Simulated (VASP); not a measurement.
# Ag (I4/mmm) in VASP: a series of runs

The runs below take Ag through single point, with PBEsol.

Program: VASP 6.6.1. These are calculated values, not measurements. Logs are shortened: lines on timing, memory, paths and dates and some standing lists are left out, and cuts for length are marked.

### Step 1. The cell of the first run

It takes space group I4/mmm (No. 139, tetragonal). The conventional cell has a = 3.146 Å, b = 3.146 Å, c = 3.394 Å, α = 90.00°, β = 90.00°, γ = 90.00°. Ag (site symmetry 4/mmm) has 14 Ag at 2.80 to 3.39 Å within 3.7 Å.

### Step 2. Single point, PBEsol (strain -0.050 along x and y, +0.025 along z)

INCAR

```
SYSTEM = Ag
PREC = Accurate
ENCUT = 520
EDIFF = 1E-6
ISMEAR = 0
SIGMA = 0.15
LREAL = .FALSE.
LASPH = .TRUE.
NELM = 100
ALGO = Fast
ISIF = 2
LWAVE = .FALSE.
LCHARG = .TRUE.
GGA = PS
LELF = .TRUE.
LVHAR = .TRUE.
NBANDS = 12
```

KPOINTS

```
Automatic mesh
0
G
  20 20 20
  0 0 0
```

POSCAR

```
Ag
1.0
   -1.5728713000      1.5728713000      1.6970453500
    1.5728713000     -1.5728713000      1.6970453500
    1.5728713000      1.5728713000     -1.6970453500
Ag
1
Direct
    0.0000000000      0.0000000000      0.0000000000
```

Potentials or basis: VASP PAW PBE potentials, release 64 (Ag).

Command:

```console
$ cat potpaw_PBE.64/Ag/POTCAR > POTCAR
$ mpirun -np 1 vasp_std > vasp.out
```

OUTCAR:

```text
SYSTEM = Ag
   PREC = Accurate
   ENCUT = 520
   EDIFF = 1E-6
   ISMEAR = 0
   LREAL = .FALSE.
   LASPH = .TRUE.
   NELM = 100
   ISIF = 2
   GGA = PS

 ion  position               nearest neighbor table
   1  0.000  0.000  0.000-

  LATTYP: Found a body centered tetragonal cell.
 ALAT       =     3.1457426000
 C/A-ratio  =     1.0789473684

  Lattice vectors:

 A1 = (  -1.5728713000,   1.5728713000,   1.6970453500)
 A2 = (   1.5728713000,  -1.5728713000,   1.6970453500)
 A3 = (   1.5728713000,   1.5728713000,  -1.6970453500)

Analysis of symmetry for initial positions (statically):
=====================================================================
 Subroutine PRICEL returns:
 Original cell was already a primitive cell.

 Routine SETGRP: Setting up the symmetry group for a
 body centered tetragonal supercell.

 Subroutine GETGRP returns: Found 16 space group operations
 (whereof 16 operations were pure point group operations)
 out of a pool of 16 trial point group operations.

The static configuration has the point symmetry D_4h.

Analysis of symmetry for dynamics (positions and initial velocities):
=====================================================================
 Subroutine PRICEL returns:
 Original cell was already a primitive cell.

 Routine SETGRP: Setting up the symmetry group for a
 body centered tetragonal supercell.

 Subroutine GETGRP returns: Found 16 space group operations
 (whereof 16 operations were pure point group operations)
 out of a pool of 16 trial point group operations.

The dynamic configuration has the point symmetry D_4h.

 Subroutine INISYM returns: Found 16 space group operations
 (whereof 16 operations are pure point group operations),
 and found     1 'primitive' translations

----------------------------------------------------------------------------------------

                                     Primitive cell

  volume of cell :      16.7934

  direct lattice vectors                    reciprocal lattice vectors
    -1.572871300  1.572871300  1.697045350     0.000000000  0.317889963  0.294629722
     1.572871300 -1.572871300  1.697045350     0.317889963  0.000000000  0.294629722
     1.572871300  1.572871300 -1.697045350     0.317889963  0.317889963  0.000000000

  length of vectors
     2.797822577  2.797822577  2.797822577     0.433429005  0.433429005  0.449564298

  position of ions in fractional coordinates (direct lattice)
     0.000000000  0.000000000  0.000000000

  ion indices of the primitive-cell ions
   primitive index   ion index
                 1           1

----------------------------------------------------------------------------------------

 KPOINTS: Automatic mesh

Automatic generation of k-mesh.
 Grid dimensions read from file:
 generate k-points for:   20   20   20

 Generating k-lattice:

  Cartesian coordinates                     Fractional coordinates (reciprocal lattice)
     0.000000000  0.015894498  0.014731486     0.050000000  0.000000000 -0.000000000
     0.015894498  0.000000000  0.014731486     0.000000000  0.050000000 -0.000000000
     0.015894498  0.015894498  0.000000000     0.000000000  0.000000000  0.050000000

  Length of vectors
     0.021671450  0.021671450  0.022478215

  Shift w.r.t. Gamma in fractional coordinates (k-lattice)
     0.000000000  0.000000000  0.000000000

 Subroutine IBZKPT returns following result:
 ===========================================

 Found    641 irreducible k-points:

 Following reciprocal coordinates:
            Coordinates               Weight
  0.000000  0.000000  0.000000      1.000000
  0.050000 -0.000000  0.000000      8.000000
  0.100000 -0.000000  0.000000      8.000000
  0.150000 -0.000000  0.000000      8.000000
  0.200000 -0.000000  0.000000      8.000000
  0.250000 -0.000000  0.000000      8.000000
[... 16 lines left out ...]
 -0.400000  0.050000  0.000000     16.000000
 -0.350000  0.050000 -0.000000     16.000000
 [... further k-points ...]
   k-points           NKPTS =    641   k-points in BZ     NKDIM =    641   number of bands    NBANDS=     12
   number of dos      NEDOS =    301   number of ions     NIONS =      1
   total plane-waves  NPLWV =  13824
   dimension x,y,z NGX =    24 NGY =   24 NGZ =   24
   dimension x,y,z NGXF=    48 NGYF=   48 NGZF=   48
   ions per type =               1
   NGX,Y,Z   is equivalent  to a cutoff of  14.26, 14.26, 14.26 a.u.
   NGXF,Y,Z  is equivalent  to a cutoff of  28.52, 28.52, 28.52 a.u.
 SYSTEM =  Ag
   PREC   = accura    normal or accurate (medium, high low for compatibility)
   ISTART =      0    job   : 0-new  1-cont  2-samecut
   ICHARG =      2    charge: 1-file 2-atom 10-const
   ISPIN  =      1    spin polarized calculation?
   LNONCOLLINEAR =      F non collinear calculations
   LSORBIT =      F    spin-orbit coupling
   LASPH  =      T    aspherical Exc in radial PAW
   ENCUT  =  520.0 eV  38.22 Ry    6.18 a.u.   5.20  5.20  5.20*2*pi/ulx,y,z
   NELM   =    100;   NELMIN=  2; NELMDL= -5     # of ELM steps
   EDIFF  = 0.1E-05   stopping-criterion for ELM
   LREAL  =      F    real-space projection
   EDIFFG = 0.1E-04   stopping-criterion for IOM
   NSW    =      0    number of steps for IOM
   IBRION =     -1    ionic relax: 0-MD 1-quasi-New 2-CG
   NFREE  =      0    steps in history (QN), initial steepest desc. (CG)
   ISIF   =      2    stress and relaxation
   ISYM   =      2    0-nonsym 1-usesym 2-fastsym
   POTIM  = 0.5000    time-step for ionic-motion
   TEBEG  =    0.0;   TEEND  =   0.0 temperature during run
   PSTRESS=    0.0 pullay stress
   NELECT =      11.0000    total number of electrons
   NUPDOWN=      -1.0000    fix difference up-down
   EMIN   =  10.00;   EMAX   =-10.00  energy-range for DOS
   EFERMI =   0.00;   METHOD = LEGACY
   ISMEAR =     0;   SIGMA  =   0.15  broadening in eV -4-tet -1-fermi 0-gaus
   EFERMI_NEDOS =   21; number of points for ismear=-14 and -15
   IALGO  =     68    algorithm
   IMIX   =      4    mixing-type and parameters
     AMIX     =   0.40;   BMIX     =  1.00
     AMIX_MAG =   1.60;   BMIX_MAG =  1.00
  volume/ion in A,a.u.               =      16.79       113.33
  Fermi-wavevector in a.u.,A,eV,Ry     =   1.421758  2.686734 27.502773  2.021397
  Thomas-Fermi vector in A             =   2.542534
   LORBIT       =      0    0 simple, 1 ext, 2 COOP (PROOUT), +10 PAW based schemes
   GGA     = PS    functional components
   LHFCALC =     F    Hartree Fock is set to
   AEXX    =    0.0000 exact exchange contribution
   IVDW    =     0    specifies the selected vdW correction
   LEPSILON=     F    determine dielectric tensor
   LRPA    =     F    only Hartree local field effects (RPA)
 non-spin polarized calculation
 RMM-DIIS sequential band-by-band and
 Gauss-broadening in eV      SIGMA  =   0.15
  energy-cutoff  :      520.00
  volume of cell :       16.79
 maximum number of plane-waves:       462
 NGX is ok and might be reduce to    24

 number of electron      11.0000002 magnetization

 Free energy of the ion-electron system (eV)
  ---------------------------------------------------
  ext. energy  EPLUGINS =         0.00000000
  ---------------------------------------------------
  free energy    TOTEN  =        -3.27480089 eV

  energy without entropy =       -3.27068794  energy(sigma->0) =       -3.27274442

 E-fermi :   8.4632     XC(G=0): -12.5026

 val. band max:        8.4622350089   @ k =   0.5000   0.3000   0.1000
 cond. band min:       8.4640906476   @ k =   0.5000   0.1000   0.0000
 fundamental gap:      0.0018556387
 Fermi energy:         8.4632494716

 k-point     1 :       0.0000    0.0000    0.0000
  band No.  band energies     occupation
      1       0.5079      2.00000
      2       3.4088      2.00000
      3       3.4088      2.00000
      4       3.7491      2.00000
      5       4.6570      2.00000
      6       5.0310      2.00000
      7      25.6537      0.00000
      8      26.8576      0.00000
      9      26.8576      0.00000
     10      31.5957      0.00000
     11      32.9276      0.00000
     12      33.0663      0.00000

 k-point     2 :       0.0500   -0.0000    0.0000
  band No.  band energies     occupation
      1       0.5901      2.00000
      2       3.4136      2.00000
      3       3.4240      2.00000
      4       3.7614      2.00000
      5       4.6436      2.00000
      6       5.0200      2.00000
      7      25.6032      0.00000
      8      26.6874      0.00000
      9      26.9172      0.00000
     10      30.7872      0.00000
     11      32.1123      0.00000
     12      33.2284      0.00000

 k-point     3 :       0.1000   -0.0000    0.0000
  band No.  band energies     occupation
      1       0.8299      2.00000
      2       3.4284      2.00000
      3       3.4338      2.00000
      4       3.8338      2.00000
      5       4.6077      2.00000
      6       4.9934      2.00000
      7      25.2005      0.00000
      8      26.2450      0.00000
      9      27.0861      0.00000
     10      29.9227      0.00000
     11      30.9635      0.00000
     12      31.9040      0.00000
[... 286 lines left out ...]
 k-point    23 :      -0.4000    0.0500    0.0000
  band No.  band energies     occupation
      1       2.1006      2.00000
      2       2.9468      2.00000
      3       4.5148      2.00000
      4       4.9745      2.00000
      5       5.2940      2.00000
      6       6.3842      2.00000
      7      15.3690      0.00000
      8      22.6854      0.00000
      9      24.3162      0.00000
     10      28.9324      0.00000
     11      30.4808      0.00000
     12      31.8491      0.00000

 k-point    24 :      -0.3500    0.0500   -0.0000
  band No.  band energies     occupation
      1       2.1558      2.00000
      2       3.0351      2.00000
      3       4.4856      2.00000
      4       4.6611      2.00000
      5       5.0660      2.00000
      6       5.5369      2.00000
      7      17.2218      0.00000
      8      23.2372      0.00000
      9      25.1735      0.00000
     10      28.6640      0.00000
     11      30.3028      0.00000
     12      31.5001      0.00000

 [... further k-points ...]
[... 5 lines left out ...]
  --------------------------------------------------------------------------------------
  -------------------------------------------------------------------------------------
  Total       -0.0810652     -0.0810652      0.0720047      0.0000000     -0.0000000      0.0000000
  in kB       -7.7340170     -7.7340170      6.8695997      0.0000000     -0.0000000      0.0000000
  external PRESSURE =      -2.8661448 kB  Pullay stress =       0.0000000 kB

 VOLUME and BASIS-vectors are now :
 -----------------------------------------------------------------------------
  energy-cutoff  :      520.00
  volume of cell :       16.79
      direct lattice vectors                 reciprocal lattice vectors
    -1.572871300  1.572871300  1.697045350     0.000000000  0.317889963  0.294629722
     1.572871300 -1.572871300  1.697045350     0.317889963  0.000000000  0.294629722
     1.572871300  1.572871300 -1.697045350     0.317889963  0.317889963  0.000000000

 POSITION                                       TOTAL-FORCE (eV/Angst)
 -----------------------------------------------------------------------------------
      0.00000      0.00000      0.00000         0.000000      0.000000      0.000000
 -----------------------------------------------------------------------------------
    total drift:                                0.000000      0.000000     -0.000000

  FREE ENERGIE OF THE ION-ELECTRON SYSTEM (eV)
  ---------------------------------------------------
  free  energy   TOTEN  =        -3.2748008932 eV

  energy  without entropy=       -3.2706879391  energy(sigma->0) =       -3.27274442
```

Wall time 46 s (1 thread of Intel Xeon 6975P-C (Granite Rapids), shared host); peak memory 0.24 GiB.

Results:

```
Free energy            : -3.2748 eV
Pressure               : -0.3 GPa
Band gap on the k mesh : zero (an odd number of electrons rules out a gap without spin polarisation)
```

Caveat: the cell differs from its parent crystal (strain -0.050 along x and y, +0.025 along z); the PAW data sets were made with another functional, which shifts forces and pressure a little.

### Step 3. Single point, PBEsol (strain +0.025 along x and y, -0.050 along z)

INCAR

```
SYSTEM = Ag
  PREC = Accurate
  ENCUT = 520
  EDIFF = 1E-7
  ISMEAR = 0
  SIGMA = 0.15
  LREAL = .False.
  LASPH = .True.
  NELM = 100
  ALGO = Fast
  ISIF = 2
  LWAVE = .False.
  LCHARG = .False.
  GGA = PS
  NBANDS = 12
```

KPOINTS

```
regular mesh
0
Gamma
  20 20 20
  0 0 0
```

POSCAR

```
Ag
1.0
   -1.6970453500      1.6970453500      1.5728713000
    1.6970453500     -1.6970453500      1.5728713000
    1.6970453500      1.6970453500     -1.5728713000
Ag
1
Direct
    0.0000000000      0.0000000000      0.0000000000
```

Potentials or basis: VASP PAW PBE potentials, release 64 (Ag).

Command:

```console
$ cat potpaw_PBE.64/Ag/POTCAR > POTCAR
$ mpirun -np 1 vasp_std > vasp.out
```

It took 51 s on 1 thread of Intel Xeon 6975P-C (Granite Rapids), shared host; peak memory 0.25 GiB.

The run converged. Its results:

- Free energy: -3.2410 eV
- Pressure: -7.2 GPa
- Band gap on the k mesh: zero (an odd number of electrons rules out a gap without spin polarisation)

Stress tensor (GPa, compression positive):
```
-7.08  0.00  0.00
 0.00 -7.08  0.00
 0.00  0.00 -7.49
```

Levels at points of the mesh, in eV from the Fermi level:
```csv
k point,band 4,band 5,band 6,band 7,band 8,band 9
"(0.00, 0.00, 0.00)",-4.53,-3.67,-3.28,17.22,17.22,18.68
"(0.50, 0.00, 0.00)",-3.15,-2.53,0.19,4.08,12.71,13.37
"(0.50, 0.50, 0.00)",-3.44,-2.58,-0.25,3.33,13.95,15.10
"(0.50, 0.50, 0.50)",-2.78,-2.68,5.99,5.99,8.18,11.37
```

Caveat: the cell differs from its parent crystal (strain +0.025 along x and y, -0.050 along z); the cell stands under tension; the PAW data sets were made with another functional, which shifts forces and pressure a little.

The gap in the log of VASP goes by the Fermi energy; the results here count the filled bands.